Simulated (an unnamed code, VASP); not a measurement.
# One calculation of TiN, two programs

```
CELL_PARAMETERS angstrom
0.00000 2.10500 2.10500
2.10500 0.00000 2.10500
2.10500 2.10500 0.00000
ATOMIC_POSITIONS crystal
Ti 0.00000 0.00000 0.00000
N 0.50000 0.50000 0.50000
```

Alike in both runs: task relaxation of cell and atoms; functional PBE; k mesh 18 × 18 × 18; occupations gaussian, width 0.1 eV; no spin polarisation.

|  | VASP | unnamed code |
| --- | --- | --- |
| version | VASP 6.6.1 | unnamed code |
| potentials or method | VASP PAW PBE potentials, release 64 (Ti_sv, N) | scalar-relativistic, plane waves, PAW |
| plane-wave cutoff (eV) | 600 | 420 |
| valence electrons in the cell | 17 | 17 |

```csv
,VASP,unnamed code,unnamed code less VASP
"gap on the k mesh at the Fermi level, each at its own relaxed structure (eV)",none,none,-
relaxed volume (Å³/atom),9.59,9.57,-0.014
relaxed length of the cell vector where the two differ most in proportion (Å),3.004,3.003,-0.0014
```

A gap of «none» marks a metal or a gap that the smearing closes.

How long it took:

|  | VASP | unnamed code |
| --- | --- | --- |
| wall time | not given | 4.6 s |
| run on | 1 core | 4 threads |
| processor | Intel Xeon 8481C | AMD EPYC 7R13 (Zen 3) |
| launch command | `mpirun -np 1 vasp_std > vasp.out` | `dft run input.yaml --threads 4 --pin off --max-ram 46080MiB --backend cpu --events-out ev --progress --plain --runs-dir out` |

Each time is that of a single run on a host shared with other jobs, which can slow it. The unnamed code's time covers its whole relaxation, of 7 steps. The unnamed code was a development build.
